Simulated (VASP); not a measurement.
# C (Fd-3m) in VASP: notebook

C is run at these levels: r2SCAN+rVV10; tasks: single point.

Everything below comes from runs of VASP 6.6.1. Logs are shortened: lines on timing, memory, paths and dates and some standing lists are left out, and cuts for length are marked.

## Step 1: The cell of the first run

The structure is cubic, space group Fd-3m (No. 227). The conventional cell has a = 3.558 Å, b = 3.558 Å, c = 3.558 Å, α = 90.00°, β = 90.00°, γ = 90.00°. C (site symmetry -43m) has 4 C at 1.54 Å within 2.1 Å.

## Step 2: Single point, r2SCAN+rVV10

Contents of POSCAR:

```
C
1.0
    0.0000000000      1.7789244061      1.7789244061
    1.7789244061      0.0000000000      1.7789244061
    1.7789244061      1.7789244061      0.0000000000
C
2
Direct
    0.0000000000      0.0000000000      0.0000000000
    0.2500000000      0.2500000000      0.2500000000
```

Contents of INCAR.step1:

```
SYSTEM = C
PREC = Accurate
ENCUT = 660
ISMEAR = 0
SIGMA = 0.02
LREAL = .FALSE.
LASPH = .TRUE.
NELM = 120
NBANDS = 11
GGA = PE
ALGO = Normal
EDIFF = 1E-5
LWAVE = .TRUE.
LCHARG = .FALSE.
GGA_COMPAT = .FALSE.
```

Contents of INCAR.step2:

```
SYSTEM = C
PREC = Accurate
ENCUT = 660
EDIFF = 1E-6
ISMEAR = 0
SIGMA = 0.02
LREAL = .FALSE.
LASPH = .TRUE.
NELM = 120
ALGO = Normal
ISIF = 2
LWAVE = .FALSE.
LCHARG = .TRUE.
METAGGA = R2SCAN
LMIXTAU = .TRUE.
LUSE_VDW = .TRUE.
IVDW_NL = 2
BPARAM = 11.95
CPARAM = 0.0093
LELF = .TRUE.
LVHAR = .TRUE.
NBANDS = 11
ISTART = 1
GGA_COMPAT = .FALSE.
```

Contents of KPOINTS:

```
regular mesh
0
G
  12 12 12
  0 0 0
```

Potentials or basis: VASP PAW PBE potentials, release 64 (C).

Run with:

```sh
> cat potpaw_PBE.64/C/POTCAR > POTCAR
> cp INCAR.step1 INCAR
> mpirun -np 1 vasp_std > vasp.out
> cp INCAR.step2 INCAR
> mpirun -np 1 vasp_std > vasp.out
```

OUTCAR:

```text
SYSTEM = C
   PREC = Accurate
   ENCUT = 660
   EDIFF = 1E-6
   ISMEAR = 0
   LREAL = .FALSE.
   LASPH = .TRUE.
   NELM = 120
   ISIF = 2
   METAGGA = R2SCAN
   IVDW_NL = 2
   BPARAM = 11.95
   ISTART = 1

 ion  position               nearest neighbor table
   1  0.000  0.000  0.000-   2 1.54   2 1.54   2 1.54   2 1.54
   2  0.250  0.250  0.250-   1 1.54   1 1.54   1 1.54   1 1.54

  LATTYP: Found a face centered cubic cell.
 ALAT       =     3.5578488122

  Lattice vectors:

 A1 = (   0.0000000000,   1.7789244061,   1.7789244061)
 A2 = (   1.7789244061,   0.0000000000,   1.7789244061)
 A3 = (   1.7789244061,   1.7789244061,   0.0000000000)

Analysis of symmetry for initial positions (statically):
=====================================================================
 Subroutine PRICEL returns:
 Original cell was already a primitive cell.

 Routine SETGRP: Setting up the symmetry group for a
 face centered cubic supercell.

 Subroutine GETGRP returns: Found 48 space group operations
 (whereof 24 operations were pure point group operations)
 out of a pool of 48 trial point group operations.

The static configuration has the point symmetry T_d .
 The point group associated with its full space group is O_h .

Analysis of symmetry for dynamics (positions and initial velocities):
=====================================================================
 Subroutine PRICEL returns:
 Original cell was already a primitive cell.

 Routine SETGRP: Setting up the symmetry group for a
 face centered cubic supercell.

 Subroutine GETGRP returns: Found 48 space group operations
 (whereof 24 operations were pure point group operations)
 out of a pool of 48 trial point group operations.

The dynamic configuration has the point symmetry T_d .
 The point group associated with its full space group is O_h .

 Subroutine INISYM returns: Found 48 space group operations
 (whereof 24 operations are pure point group operations),
 and found     1 'primitive' translations

----------------------------------------------------------------------------------------

                                     Primitive cell

  volume of cell :      11.2591

  direct lattice vectors                    reciprocal lattice vectors
     0.000000000  1.778924406  1.778924406    -0.281068717  0.281068717  0.281068717
     1.778924406  0.000000000  1.778924406     0.281068717 -0.281068717  0.281068717
     1.778924406  1.778924406  0.000000000     0.281068717  0.281068717 -0.281068717

  length of vectors
     2.515779022  2.515779022  2.515779022     0.486825298  0.486825298  0.486825298

  position of ions in fractional coordinates (direct lattice)
     0.000000000  0.000000000  0.000000000
     0.250000000  0.250000000  0.250000000

  ion indices of the primitive-cell ions
   primitive index   ion index
                 1           1
                 2           2

----------------------------------------------------------------------------------------

 KPOINTS: regular mesh

Automatic generation of k-mesh.
 Grid dimensions read from file:
 generate k-points for:   12   12   12

 Generating k-lattice:

  Cartesian coordinates                     Fractional coordinates (reciprocal lattice)
    -0.023422393  0.023422393  0.023422393     0.083333333  0.000000000  0.000000000
     0.023422393 -0.023422393  0.023422393     0.000000000  0.083333333  0.000000000
     0.023422393  0.023422393 -0.023422393     0.000000000  0.000000000  0.083333333

  Length of vectors
     0.040568775  0.040568775  0.040568775

  Shift w.r.t. Gamma in fractional coordinates (k-lattice)
     0.000000000  0.000000000  0.000000000

 Subroutine IBZKPT returns following result:
 ===========================================

 Found     72 irreducible k-points:

 Following reciprocal coordinates:
            Coordinates               Weight
  0.000000  0.000000  0.000000      1.000000
  0.083333  0.000000  0.000000      8.000000
  0.166667  0.000000  0.000000      8.000000
  0.250000  0.000000  0.000000      8.000000
  0.333333  0.000000  0.000000      8.000000
  0.416667  0.000000  0.000000      8.000000
[... 16 lines left out ...]
  0.500000  0.166667  0.000000     24.000000
 -0.416667  0.166667  0.000000     24.000000
 [... further k-points ...]
   k-points           NKPTS =     72   k-points in BZ     NKDIM =     72   number of bands    NBANDS=     11
   number of dos      NEDOS =    301   number of ions     NIONS =      2
   total plane-waves  NPLWV =  13824
   dimension x,y,z NGX =    24 NGY =   24 NGZ =   24
   dimension x,y,z NGXF=    48 NGYF=   48 NGZF=   48
   ions per type =               2
   NGX,Y,Z   is equivalent  to a cutoff of  15.86, 15.86, 15.86 a.u.
   NGXF,Y,Z  is equivalent  to a cutoff of  31.72, 31.72, 31.72 a.u.
 SYSTEM =  C
   PREC   = accura    normal or accurate (medium, high low for compatibility)
   ISTART =      1    job   : 0-new  1-cont  2-samecut
   ICHARG =      0    charge: 1-file 2-atom 10-const
   ISPIN  =      1    spin polarized calculation?
   LNONCOLLINEAR =      F non collinear calculations
   LSORBIT =      F    spin-orbit coupling
   LASPH  =      T    aspherical Exc in radial PAW
   ENCUT  =  660.0 eV  48.51 Ry    6.96 a.u.   5.27  5.27  5.27*2*pi/ulx,y,z
   NELM   =    120;   NELMIN=  2; NELMDL=  0     # of ELM steps
   EDIFF  = 0.1E-05   stopping-criterion for ELM
   LREAL  =      F    real-space projection
   EDIFFG = 0.1E-04   stopping-criterion for IOM
   NSW    =      0    number of steps for IOM
   IBRION =     -1    ionic relax: 0-MD 1-quasi-New 2-CG
   NFREE  =      0    steps in history (QN), initial steepest desc. (CG)
   ISIF   =      2    stress and relaxation
   ISYM   =      2    0-nonsym 1-usesym 2-fastsym
   POTIM  = 0.5000    time-step for ionic-motion
   TEBEG  =    0.0;   TEEND  =   0.0 temperature during run
   PSTRESS=    0.0 pullay stress
   NELECT =       8.0000    total number of electrons
   NUPDOWN=      -1.0000    fix difference up-down
   EMIN   =  10.00;   EMAX   =-10.00  energy-range for DOS
   EFERMI =   0.00;   METHOD = LEGACY
   ISMEAR =     0;   SIGMA  =   0.02  broadening in eV -4-tet -1-fermi 0-gaus
   EFERMI_NEDOS =   21; number of points for ismear=-14 and -15
   IALGO  =     38    algorithm
   IMIX   =      4    mixing-type and parameters
     AMIX     =   0.40;   BMIX     =  1.00
     AMIX_MAG =   1.60;   BMIX_MAG =  1.00
  volume/ion in A,a.u.               =       5.63        37.99
  Fermi-wavevector in a.u.,A,eV,Ry     =   1.460845  2.760596 29.035741  2.134067
  Thomas-Fermi vector in A             =   2.577246
   LORBIT       =      0    0 simple, 1 ext, 2 COOP (PROOUT), +10 PAW based schemes
   METAGGA = R2SCAN    functional components
   LHFCALC =     F    Hartree Fock is set to
   AEXX    =    0.0000 exact exchange contribution
   IVDW_NL    =     2    kernel type
   BPARAM     =11.9500
   IVDW    =     0    specifies the selected vdW correction
   LEPSILON=     F    determine dielectric tensor
   LRPA    =     F    only Hartree local field effects (RPA)
 non-spin polarized calculation
 Gauss-broadening in eV      SIGMA  =   0.02
  energy-cutoff  :      660.00
  volume of cell :       11.26
 maximum number of plane-waves:       448
 NGX is ok and might be reduce to    24

 number of electron       8.0000000 magnetization

 Free energy of the ion-electron system (eV)
  ---------------------------------------------------
  ext. energy  EPLUGINS =         0.00000000
  ---------------------------------------------------
  free energy    TOTEN  =       -19.59290027 eV

  energy without entropy =      -19.59290027  energy(sigma->0) =      -19.59290027

 E-fermi :   9.9670     XC(G=0): -14.3300

 val. band max:        9.8252288976   @ k =   0.0000   0.0000   0.0000
 cond. band min:      14.1591822617   @ k =   0.3333   0.3333   0.0000
 fundamental gap:      4.3339533641
 Fermi energy:         9.9670333975

 k-point     1 :       0.0000    0.0000    0.0000
  band No.  band energies     occupation
      1     -12.9888      2.00000
      2       9.8252      2.00000
      3       9.8252      2.00000
      4       9.8252      2.00000
      5      15.6750      0.00000
      6      15.6750      0.00000
      7      15.6750      0.00000
      8      23.8138      0.00000
      9      30.2437      0.00000
     10      37.2849      0.00000
     11      37.2849      0.00000

 k-point     2 :       0.0833    0.0000    0.0000
  band No.  band energies     occupation
      1     -12.7871      2.00000
      2       8.4988      2.00000
      3       9.4769      2.00000
      4       9.4769      2.00000
      5      16.1315      0.00000
      6      16.1315      0.00000
      7      16.4516      0.00000
      8      24.0112      0.00000
      9      30.5905      0.00000
     10      35.2039      0.00000
     11      35.2039      0.00000

 k-point     3 :       0.1667    0.0000    0.0000
  band No.  band energies     occupation
      1     -12.1838      2.00000
      2       5.7890      2.00000
      3       8.7242      2.00000
      4       8.7242      2.00000
      5      17.1190      0.00000
      6      17.1191      0.00000
      7      17.6049      0.00000
      8      24.5778      0.00000
      9      31.3145      0.00000
     10      33.5525      0.00000
     11      33.5525      0.00000

 k-point     4 :       0.2500    0.0000    0.0000
  band No.  band energies     occupation
      1     -11.1885      2.00000
      2       2.7750      2.00000
      3       7.9510      2.00000
      4       7.9510      2.00000
      5      18.0326      0.00000
      6      18.0326      0.00000
      7      18.3696      0.00000
      8      25.3620      0.00000
      9      31.7569      0.00000
     10      33.1471      0.00000
     11      33.1471      0.00000

 k-point     5 :       0.3333    0.0000    0.0000
  band No.  band energies     occupation
      1      -9.8256      2.00000
      2      -0.1647      2.00000
      3       7.3388      2.00000
      4       7.3388      2.00000
      5      18.5424      0.00000
      6      18.5424      0.00000
      7      18.7833      0.00000
      8      26.0669      0.00000
      9      32.0036      0.00000
     10      34.0800      0.00000
     11      34.0800      0.00000
[... 211 lines left out ...]
 k-point    21 :       0.3333    0.1667    0.0000
  band No.  band energies     occupation
      1     -10.0715      2.00000
      2       2.0964      2.00000
      3       5.7248      2.00000
      4       6.1408      2.00000
      5      16.1329      0.00000
      6      21.2207      0.00000
      7      21.3398      0.00000
      8      22.2422      0.00000
      9      31.8937      0.00000
     10      32.8512      0.00000
     11      38.0262      0.00000

 k-point    22 :       0.4167    0.1667    0.0000
  band No.  band energies     occupation
      1      -8.6130      2.00000
      2      -0.5989      2.00000
      3       5.2439      2.00000
      4       5.4928      2.00000
      5      16.8308      0.00000
      6      21.4650      0.00000
      7      21.5470      0.00000
      8      23.2450      0.00000
      9      32.1909      0.00000
     10      33.6171      0.00000
     11      38.5445      0.00000

 k-point    23 :       0.5000    0.1667    0.0000
  band No.  band energies     occupation
      1      -6.9753      2.00000
      2      -2.9372      2.00000
      3       4.4832      2.00000
      4       5.5856      2.00000
      5      17.2750      0.00000
      6      21.1597      0.00000
      7      21.6533      0.00000
      8      24.9992      0.00000
      9      31.1890      0.00000
     10      35.1257      0.00000
     11      37.7489      0.00000

 k-point    24 :      -0.4167    0.1667    0.0000
  band No.  band energies     occupation
      1      -6.5429      2.00000
      2      -3.4612      2.00000
      3       3.9688      2.00000
      4       5.9878      2.00000
      5      17.7388      0.00000
      6      20.6295      0.00000
      7      21.6278      0.00000
      8      26.2821      0.00000
      9      30.4232      0.00000
     10      35.1486      0.00000
     11      35.9295      0.00000

 [... further k-points ...]
[... 5 lines left out ...]
  --------------------------------------------------------------------------------------
  -------------------------------------------------------------------------------------
  Total        0.0118084      0.0118084      0.0118084      0.0000000     -0.0000000      0.0000000
  in kB        1.6803464      1.6803464      1.6803464      0.0000000     -0.0000000      0.0000000
  external PRESSURE =       1.6803464 kB  Pullay stress =       0.0000000 kB

 VOLUME and BASIS-vectors are now :
 -----------------------------------------------------------------------------
  energy-cutoff  :      660.00
  volume of cell :       11.26
      direct lattice vectors                 reciprocal lattice vectors
     0.000000000  1.778924406  1.778924406    -0.281068717  0.281068717  0.281068717
     1.778924406  0.000000000  1.778924406     0.281068717 -0.281068717  0.281068717
     1.778924406  1.778924406  0.000000000     0.281068717  0.281068717 -0.281068717

 POSITION                                       TOTAL-FORCE (eV/Angst)
 -----------------------------------------------------------------------------------
      0.00000      0.00000      0.00000        -0.000000      0.000000     -0.000000
      0.88946      0.88946      0.88946         0.000000     -0.000000      0.000000
 -----------------------------------------------------------------------------------
    total drift:                               -0.000000      0.000000      0.000000

  FREE ENERGIE OF THE ION-ELECTRON SYSTEM (eV)
  ---------------------------------------------------
  free  energy   TOTEN  =       -19.5929002686 eV

  energy  without entropy=      -19.5929002686  energy(sigma->0) =      -19.59290027
```

Run time: 57 s. Hardware: 1 thread of Intel Xeon 8481C, shared host; peak memory 0.21 GiB.

What came out:

- Free energy: -19.5929 eV
- Pressure: 0.2 GPa
- Band gap on the k mesh: 4.33 eV (least direct gap 5.85 eV)

Caveat: the PAW data sets were made with another functional, which shifts forces and pressure a little.

## Step 3: Single point, r2SCAN+rVV10

POSCAR is that of step 2.

Contents of INCAR.step1:

```
ALGO = Normal
EDIFF = 1E-5
ENCUT = 660
GGA = PE
GGA_COMPAT = False
ISMEAR = 0
LASPH = True
LCHARG = False
LREAL = False
LWAVE = True
NBANDS = 11
NELM = 120
PREC = Accurate
SIGMA = 0.02
```

Contents of INCAR.step2:

```
ALGO = Normal
BPARAM = 11.95
CPARAM = 0.0093
EDIFF = 1E-6
ENCUT = 660
GGA_COMPAT = False
ISIF = 2
ISMEAR = 0
ISTART = 1
IVDW_NL = 2
LASPH = True
LCHARG = False
LMIXTAU = True
LREAL = False
LUSE_VDW = True
LWAVE = False
METAGGA = R2SCAN
NBANDS = 11
NELM = 120
PREC = Accurate
SIGMA = 0.02
```

Contents of KPOINTS:

```
k-points
0
Gamma
  12 12 12
```

Potentials or basis: VASP PAW PBE potentials, release 64 (C).

Run with:

```sh
> cat potpaw_PBE.64/C/POTCAR > POTCAR
> cp INCAR.step1 INCAR
> mpirun -np 1 vasp_std > vasp.out
> cp INCAR.step2 INCAR
> mpirun -np 1 vasp_std > vasp.out
```

Run time: 41 s. Hardware: 1 thread of Intel Xeon 8481C, shared host; peak memory 0.21 GiB.

It converged, with:

| Quantity | Value |
| --- | --- |
| Free energy | -19.5929 eV |
| Pressure | 0.2 GPa |
| Band gap on the k mesh | 4.33 eV (least direct gap 5.85 eV) |

Levels at points of the mesh, in eV from the valence-band top:
```tsv
k point	band 1	band 2	band 3	band 4	band 5	band 6	band 7	band 8
(0.00, 0.00, 0.00)	-22.81	0.00	0.00	0.00	5.85	5.85	5.85	13.99
(0.50, 0.00, 0.00)	-16.82	-14.15	-3.00	-3.00	8.90	8.90	9.22	16.73
(0.50, 0.50, 0.00)	-13.65	-13.65	-6.71	-6.71	4.98	4.98	17.99	17.99
```

Caveat: the PAW data sets were made with another functional, which shifts forces and pressure a little.
